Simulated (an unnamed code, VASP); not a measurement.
Two plane-wave programs on InP

The input INCAR:

```
SYSTEM = InP
ALGO = Normal
DIPOL = 0.5 0.5 0.378
EDIFF = 1E-6
ENCUT = 400
GGA = PE
GGA_COMPAT = .False.
IDIPOL = 3
ISIF = 2
ISMEAR = 0
IVDW = 12
LASPH = .True.
LCHARG = .False.
LDIPOL = .True.
LREAL = .False.
LWAVE = .False.
NBANDS = 26
NELM = 120
NELMDL = -8
PREC = Accurate
SIGMA = 0.05
```

File KPOINTS:

```
k-points
0
Gamma
  9 9 1
  0 0 0
```

POSCAR

```
InP
1.0
    4.2027845881      0.0000000000      0.0000000000
   -2.1013922941      3.6397182199      0.0000000000
    0.0000000000      0.0000000000     18.5084778349
In P
2 2
Direct
    0.3333333333      0.6666666667      0.2703754983
    0.6666666667      0.3333333333      0.5126557635
    0.6666666667      0.3333333333      0.2431318253
    1.0000000000      0.0000000000      0.4854120905
```

Input for the unnamed code:

```yaml
crystal:
  lattice:
    - [4.2027845881, 0.0, 0.0]
    - [-2.1013922941, 3.6397182199, 0.0]
    - [0.0, 0.0, 18.5084778349]
  atoms:
    - { symbol: In, position: [0.3333333333, 0.6666666667, 0.2703754983] }
    - { symbol: P, position: [0.6666666667, 0.3333333333, 0.2431318253] }
    - { symbol: In, position: [0.6666666667, 0.3333333333, 0.5126557635] }
    - { symbol: P, position: [1.0, 0.0, 0.4854120905] }
basis:
  ecutwfc: 420
kpoints:
  mp_grid: { grid: [9, 9, 1] }
hamiltonian:
  xc: pbe
  pseudopotentials: { kind: paw, paw: { folder: soft_1 } }
  dispersion: d3bj
scf:
  occupations: { method: gaussian, width: 0.05 }
output:
  forces: true
  eigenvalues: true
efield:
  axis: 3
  dipole_correction: true
  ramp_width: 0.04
```

Alike in both runs: task single point; functional PBE; dispersion D3(BJ); k mesh 9 × 9 × 1; occupations gaussian, width 0.05 eV; no spin polarisation.

|  | VASP | unnamed code |
| --- | --- | --- |
| version | VASP 6.6.1 | unnamed code |
| potentials or method | VASP PAW PBE potentials, release 64 (In_d, P), cutoff 400 eV | scalar-relativistic, plane waves, PAW |
| valence electrons in the cell | 36 | 36 |

The unnamed code gave:

| Item | Value |
| --- | --- |
| gap on the k mesh at the Fermi level (eV) | 0.37 |
| least direct gap on the mesh (eV) | 0.51 |
| rms of the force components (eV/Å) | 0.043 |

Question: Which values does VASP return?

Answer: gap on the k mesh at the Fermi level (eV): 0.39; least direct gap on the mesh (eV): 0.52; rms of the force components (eV/Å): 0.043.

Cost of the runs:

|  | unnamed code | VASP |
| --- | --- | --- |
| wall time | 5.2 s | not given |
| run on | 1 thread | 1 core |
| processor | Intel Xeon 6975P-C (Granite Rapids) | Intel Xeon Platinum 8488C (Sapphire Rapids) |
| launch command | `dft run input.yaml --threads 1 --pin off --max-ram 3072MiB --backend cpu --events-out ev --progress --plain --runs-dir out` | `mpirun -np 1 vasp_std > vasp.out` |

Each time is that of a single run on a host shared with other jobs, which can slow it. A time includes anything else that the run computed. The unnamed code was a development build.
